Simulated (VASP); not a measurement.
# Ge2Sb2Te5 (P-3m1) in VASP: single point with PBE

Aim: the single point of Ge2Sb2Te5 with PBE.

All numbers are computed with VASP 6.6.1; they aren't measurements. Logs are shortened: lines on timing, memory, paths and dates and some standing lists are left out, and cuts for length are marked.

## Step 1: The cell of the first run

It takes space group P-3m1 (No. 164, trigonal). Conventional cell: a = 4.294 Å, b = 4.294 Å, c = 17.101 Å, α = 90.00°, β = 90.00°, γ = 120.00°. Within 3.9 Å of Ge (site symmetry 3m) lie 6 Te at 3.00 to 3.04 Å. Within 4.0 Å of Sb (site symmetry 3m) lie 6 Te at 3.01 to 3.20 Å. Te (site symmetry -3m) has 6 Ge at 3.04 Å within 4.0 Å. Within 3.9 Å of Te (site symmetry 3m) lie 3 Ge at 3.00 Å and 3 Sb at 3.20 Å. Te (site symmetry 3m) has 3 Sb at 3.01 Å and 3 Te at 3.70 Å within 4.0 Å.

## Step 2: Single point, PBE

The input, INCAR:

```
SYSTEM = Ge2Sb2Te5
  ALGO = Normal
  EDIFF = 1E-6
  ENCUT = 500
  GGA = PE
  GGA_COMPAT = .FALSE.
  ISIF = 2
  ISMEAR = -1
  LASPH = .TRUE.
  LCHARG = .FALSE.
  LREAL = .FALSE.
  LWAVE = .FALSE.
  NBANDS = 44
  NELM = 120
  PREC = Accurate
  SIGMA = 0.1
```

The input, KPOINTS:

```
k-points
0
G
  5 5 2
  0 0 0
```

The input, POSCAR:

```
Ge2Sb2Te5
1.0
    4.2940640000      0.0000000000      0.0000000000
   -2.1470320000      3.7187690000      0.0000000000
    0.0000000000      0.0000000000     17.1013460000
Ge Sb Te
2 2 5
Direct
    0.3333333333      0.6666666667      0.8971050000
    0.6666666667      0.3333333333      0.1028950000
    0.0000000000      0.0000000000      0.6799320000
    0.0000000000      0.0000000000      0.3200680000
    0.0000000000      0.0000000000      0.0000000000
    0.6666666667      0.3333333333      0.7984580000
    0.3333333333      0.6666666667      0.2015420000
    0.3333333333      0.6666666667      0.5801080000
    0.6666666667      0.3333333333      0.4198920000
```

Potentials or basis: VASP PAW PBE potentials, release 64 (Ge_d, Sb, Te).

The run is started by

```
$ cat potpaw_PBE.64/Ge_d/POTCAR potpaw_PBE.64/Sb/POTCAR potpaw_PBE.64/Te/POTCAR > POTCAR
$ mpirun -np 1 vasp_std > vasp.out
```

OUTCAR:

```text
SYSTEM = Ge2Sb2Te5
   EDIFF = 1E-6
   ENCUT = 500
   GGA = PE
   ISIF = 2
   ISMEAR = -1
   LASPH = .TRUE.
   LREAL = .FALSE.
   NELM = 120
   PREC = Accurate

 ion  position               nearest neighbor table
   1  0.333  0.667  0.897-   6 3.00   6 3.00   6 3.00   5 3.04   5 3.04   5 3.04
   2  0.667  0.333  0.103-   7 3.00   7 3.00   7 3.00   5 3.04   5 3.04   5 3.04
   3  0.000  0.000  0.680-   8 3.01   8 3.01   8 3.01   6 3.20   6 3.20   6 3.20
   4  0.000  0.000  0.320-   9 3.01   9 3.01   9 3.01   7 3.20   7 3.20   7 3.20
   5  0.000  0.000  0.000-   1 3.04   2 3.04   2 3.04   1 3.04   2 3.04   1 3.04
   6  0.667  0.333  0.798-   1 3.00   1 3.00   1 3.00   3 3.20   3 3.20   3 3.20
   7  0.333  0.667  0.202-   2 3.00   2 3.00   2 3.00   4 3.20   4 3.20   4 3.20
   8  0.333  0.667  0.580-   3 3.01   3 3.01   3 3.01
   9  0.667  0.333  0.420-   4 3.01   4 3.01   4 3.01

  LATTYP: Found a hexagonal cell.
 ALAT       =     4.2940640000
 C/A-ratio  =     3.9825549875

  Lattice vectors:

 A1 = (   4.2940640000,   0.0000000000,   0.0000000000)
 A2 = (  -2.1470320000,   3.7187690000,   0.0000000000)
 A3 = (   0.0000000000,   0.0000000000,  17.1013460000)

Analysis of symmetry for initial positions (statically):
=====================================================================
 Subroutine PRICEL returns:
 Original cell was already a primitive cell.

 Routine SETGRP: Setting up the symmetry group for a
 hexagonal supercell.

 Subroutine GETGRP returns: Found 12 space group operations
 (whereof 12 operations were pure point group operations)
 out of a pool of 24 trial point group operations.

The static configuration has the point symmetry D_3d.

Analysis of symmetry for dynamics (positions and initial velocities):
=====================================================================
 Subroutine PRICEL returns:
 Original cell was already a primitive cell.

 Routine SETGRP: Setting up the symmetry group for a
 hexagonal supercell.

 Subroutine GETGRP returns: Found 12 space group operations
 (whereof 12 operations were pure point group operations)
 out of a pool of 24 trial point group operations.

The dynamic configuration has the point symmetry D_3d.

 Subroutine INISYM returns: Found 12 space group operations
 (whereof 12 operations are pure point group operations),
 and found     1 'primitive' translations

----------------------------------------------------------------------------------------

                                     Primitive cell

  volume of cell :     273.0851

  direct lattice vectors                    reciprocal lattice vectors
     4.294064000  0.000000000  0.000000000     0.232879622  0.134453095  0.000000000
    -2.147032000  3.718769000  0.000000000     0.000000000  0.268906189  0.000000000
     0.000000000  0.000000000 17.101346000     0.000000000  0.000000000  0.058474929

  length of vectors
     4.294064000  4.294064425 17.101346000     0.268906216  0.268906189  0.058474929

  position of ions in fractional coordinates (direct lattice)
     0.333333333  0.666666667  0.897105000
     0.666666667  0.333333333  0.102895000
     0.000000000  0.000000000  0.679932000
     0.000000000  0.000000000  0.320068000
     0.000000000  0.000000000  0.000000000
     0.666666667  0.333333333  0.798458000
     0.333333333  0.666666667  0.201542000
     0.333333333  0.666666667  0.580108000
     0.666666667  0.333333333  0.419892000

  ion indices of the primitive-cell ions
   primitive index   ion index
                 1           1
                 2           2
                 3           3
                 4           4
                 5           5
                 6           6
                 7           7
                 8           8
                 9           9

----------------------------------------------------------------------------------------

 KPOINTS: k-points

Automatic generation of k-mesh.
 Grid dimensions read from file:
 generate k-points for:    5    5    2

 Generating k-lattice:

  Cartesian coordinates                     Fractional coordinates (reciprocal lattice)
     0.046575924  0.026890619  0.000000000     0.200000000 -0.000000000  0.000000000
     0.000000000  0.053781238  0.000000000     0.000000000  0.200000000  0.000000000
     0.000000000  0.000000000  0.029237465     0.000000000  0.000000000  0.500000000

  Length of vectors
     0.053781243  0.053781238  0.029237465

  Shift w.r.t. Gamma in fractional coordinates (k-lattice)
     0.000000000  0.000000000  0.000000000

 Subroutine IBZKPT returns following result:
 ===========================================

 Found     10 irreducible k-points:

 Following reciprocal coordinates:
            Coordinates               Weight
  0.000000  0.000000  0.000000      1.000000
  0.200000 -0.000000  0.000000      6.000000
  0.400000 -0.000000  0.000000      6.000000
  0.200000  0.200000  0.000000      6.000000
  0.400000  0.200000  0.000000      6.000000
  0.000000  0.000000  0.500000      1.000000
  0.200000 -0.000000  0.500000      6.000000
  0.400000 -0.000000  0.500000      6.000000
  0.200000  0.200000  0.500000      6.000000
  0.400000  0.200000  0.500000      6.000000
   k-points           NKPTS =     10   k-points in BZ     NKDIM =     10   number of bands    NBANDS=     44
   number of dos      NEDOS =    301   number of ions     NIONS =      9
   total plane-waves  NPLWV = 129024
   dimension x,y,z NGX =    32 NGY =   32 NGZ =  126
   dimension x,y,z NGXF=    64 NGYF=   64 NGZF=  252
   ions per type =               2   2   5
   NGX,Y,Z   is equivalent  to a cutoff of  12.39, 12.39, 12.25 a.u.
   NGXF,Y,Z  is equivalent  to a cutoff of  24.78, 24.78, 24.50 a.u.
 SYSTEM =  Ge2Sb2Te5
   PREC   = accura    normal or accurate (medium, high low for compatibility)
   ISTART =      0    job   : 0-new  1-cont  2-samecut
   ICHARG =      2    charge: 1-file 2-atom 10-const
   ISPIN  =      1    spin polarized calculation?
   LNONCOLLINEAR =      F non collinear calculations
   LSORBIT =      F    spin-orbit coupling
   LASPH  =      T    aspherical Exc in radial PAW
   ENCUT  =  500.0 eV  36.75 Ry    6.06 a.u.   7.83  7.83 31.18*2*pi/ulx,y,z
   NELM   =    120;   NELMIN=  2; NELMDL= -5     # of ELM steps
   EDIFF  = 0.1E-05   stopping-criterion for ELM
   LREAL  =      F    real-space projection
   EDIFFG = 0.1E-04   stopping-criterion for IOM
   NSW    =      0    number of steps for IOM
   IBRION =     -1    ionic relax: 0-MD 1-quasi-New 2-CG
   NFREE  =      0    steps in history (QN), initial steepest desc. (CG)
   ISIF   =      2    stress and relaxation
   ISYM   =      2    0-nonsym 1-usesym 2-fastsym
   POTIM  = 0.5000    time-step for ionic-motion
   TEBEG  =    0.0;   TEEND  =   0.0 temperature during run
   PSTRESS=    0.0 pullay stress
   NELECT =      68.0000    total number of electrons
   NUPDOWN=      -1.0000    fix difference up-down
   EMIN   =  10.00;   EMAX   =-10.00  energy-range for DOS
   EFERMI =   0.00;   METHOD = LEGACY
   ISMEAR =    -1;   SIGMA  =   0.10  broadening in eV -4-tet -1-fermi 0-gaus
   EFERMI_NEDOS =   21; number of points for ismear=-14 and -15
   IALGO  =     38    algorithm
   IMIX   =      4    mixing-type and parameters
     AMIX     =   0.40;   BMIX     =  1.00
     AMIX_MAG =   1.60;   BMIX_MAG =  1.00
  volume/ion in A,a.u.               =      30.34       204.76
  Fermi-wavevector in a.u.,A,eV,Ry     =   1.029940  1.946304 14.432731  1.060776
  Thomas-Fermi vector in A             =   2.164013
   LORBIT       =      0    0 simple, 1 ext, 2 COOP (PROOUT), +10 PAW based schemes
   GGA     = PE    functional components
   LHFCALC =     F    Hartree Fock is set to
   AEXX    =    0.0000 exact exchange contribution
   IVDW    =     0    specifies the selected vdW correction
   LEPSILON=     F    determine dielectric tensor
   LRPA    =     F    only Hartree local field effects (RPA)
 non-spin polarized calculation
  energy-cutoff  :      500.00
  volume of cell :      273.09
 maximum number of plane-waves:      6956
 NGX is ok and might be reduce to    32

 number of electron      67.9999982 magnetization

 Free energy of the ion-electron system (eV)
  ---------------------------------------------------
  ext. energy  EPLUGINS =         0.00000000
  ---------------------------------------------------
  free energy    TOTEN  =       -33.99446310 eV

  energy without entropy =      -33.97364064  energy(sigma->0) =      -33.98405187

 E-fermi :   6.2904     XC(G=0):  -9.4267

 val. band max:        6.2272718407   @ k =   0.0000   0.0000   0.0000
 cond. band min:       6.4996107941   @ k =   0.0000   0.0000   0.0000
 fundamental gap:      0.2723389534
 Fermi energy:         6.2903874491

 k-point     1 :       0.0000    0.0000    0.0000
  band No.  band energies     occupation
      1     -18.7452      2.00000
      2     -18.7452      2.00000
      3     -18.7446      2.00000
      4     -18.7446      2.00000
      5     -18.7400      2.00000
      6     -18.7400      2.00000
[... 36 lines left out ...]
     43       7.8719      0.00000
     44       8.9457      0.00000

 k-point     2 :       0.2000   -0.0000    0.0000
  band No.  band energies     occupation
      1     -18.7460      2.00000
      2     -18.7451      2.00000
      3     -18.7449      2.00000
      4     -18.7442      2.00000
      5     -18.7403      2.00000
      6     -18.7396      2.00000
[... 36 lines left out ...]
     43       9.1122      0.00000
     44       9.4625      0.00000

 k-point     3 :       0.4000   -0.0000    0.0000
  band No.  band energies     occupation
      1     -18.7473      2.00000
      2     -18.7461      2.00000
      3     -18.7446      2.00000
      4     -18.7435      2.00000
      5     -18.7406      2.00000
      6     -18.7398      2.00000
[... 318 lines left out ...]
     43       9.7603      0.00000
     44       9.9304      0.00000

 k-point    10 :       0.4000    0.2000    0.5000
  band No.  band energies     occupation
      1     -18.7469      2.00000
      2     -18.7458      2.00000
      3     -18.7452      2.00000
      4     -18.7441      2.00000
      5     -18.7401      2.00000
      6     -18.7395      2.00000
[... 36 lines left out ...]
     43      10.1324      0.00000
     44      10.1608      0.00000

------------------------ aborting loop because EDIFF is reached ----------------------------------------

  FORCE on cell =-STRESS in cart. coord.  units (eV):
  Direction    XX          YY          ZZ          XY          YZ          ZX
  --------------------------------------------------------------------------------------
  -------------------------------------------------------------------------------------
  Total        0.3894635      0.3894636      0.6014577     -0.0000000      0.0000000     -0.0000000
  in kB        2.2849638      2.2849644      3.5287239     -0.0000000      0.0000000     -0.0000000
  external PRESSURE =       2.6995507 kB  Pullay stress =       0.0000000 kB

 VOLUME and BASIS-vectors are now :
 -----------------------------------------------------------------------------
  energy-cutoff  :      500.00
  volume of cell :      273.09
      direct lattice vectors                 reciprocal lattice vectors
     4.294064000  0.000000000  0.000000000     0.232879622  0.134453095  0.000000000
    -2.147032000  3.718769000  0.000000000     0.000000000  0.268906189  0.000000000
     0.000000000  0.000000000 17.101346000     0.000000000  0.000000000  0.058474929

 POSITION                                       TOTAL-FORCE (eV/Angst)
 -----------------------------------------------------------------------------------
     -0.00000      2.47918     15.34170        -0.000000     -0.000000      0.046957
      2.14703      1.23959      1.75964        -0.000000     -0.000000     -0.046957
      0.00000      0.00000     11.62775         0.000000     -0.000000      0.046842
      0.00000      0.00000      5.47359        -0.000000      0.000000     -0.046842
      0.00000      0.00000      0.00000         0.000000     -0.000000      0.000000
      2.14703      1.23959     13.65471         0.000000     -0.000000      0.080443
     -0.00000      2.47918      3.44664         0.000000      0.000000     -0.080443
     -0.00000      2.47918      9.92063        -0.000000     -0.000000      0.089744
      2.14703      1.23959      7.18072         0.000000     -0.000000     -0.089744
 -----------------------------------------------------------------------------------
    total drift:                               -0.000000      0.000000     -0.000000

  FREE ENERGIE OF THE ION-ELECTRON SYSTEM (eV)
  ---------------------------------------------------
  free  energy   TOTEN  =       -33.9944630990 eV

  energy  without entropy=      -33.9736406380  energy(sigma->0) =      -33.98405187
```

Wall time 7.3 min (1 thread of Intel Xeon 8481C, shared host); peak memory 0.41 GiB.

Results:

```yaml
Free_energy: -33.9945 eV
Pressure: 0.3 GPa
Largest_force: 0.090 eV/Å
Band_gap_on_the_k_mesh: 0.27 eV
```

Forces in eV/Å, atoms in the order of the input:
```
Ge   0.000  0.000  0.047
Ge   0.000  0.000 -0.047
Sb   0.000  0.000  0.047
Sb   0.000  0.000 -0.047
Te   0.000  0.000  0.000
Te   0.000  0.000  0.080
Te   0.000  0.000 -0.080
Te   0.000  0.000  0.090
Te   0.000  0.000 -0.090
```

Stress tensor (GPa, compression positive):
```
0.23 0.00 0.00
0.00 0.23 0.00
0.00 0.00 0.35
```

Levels at points of the mesh, in eV from the valence-band top:
```
           k point  band 30  band 31  band 32  band 33  band 34  band 35  band 36  band 37  band 38  band 39
(0.00, 0.00, 0.00)    -1.27    -1.27    -1.16    -0.83     0.00     0.27     0.27     0.32     0.91     0.91
(0.00, 0.00, 0.50)    -1.43    -1.35    -1.35    -0.70    -0.13     0.50     0.50     0.56     0.57     0.57
```

Caveat: spin-orbit coupling is left out, which moves the levels of the heavy elements.
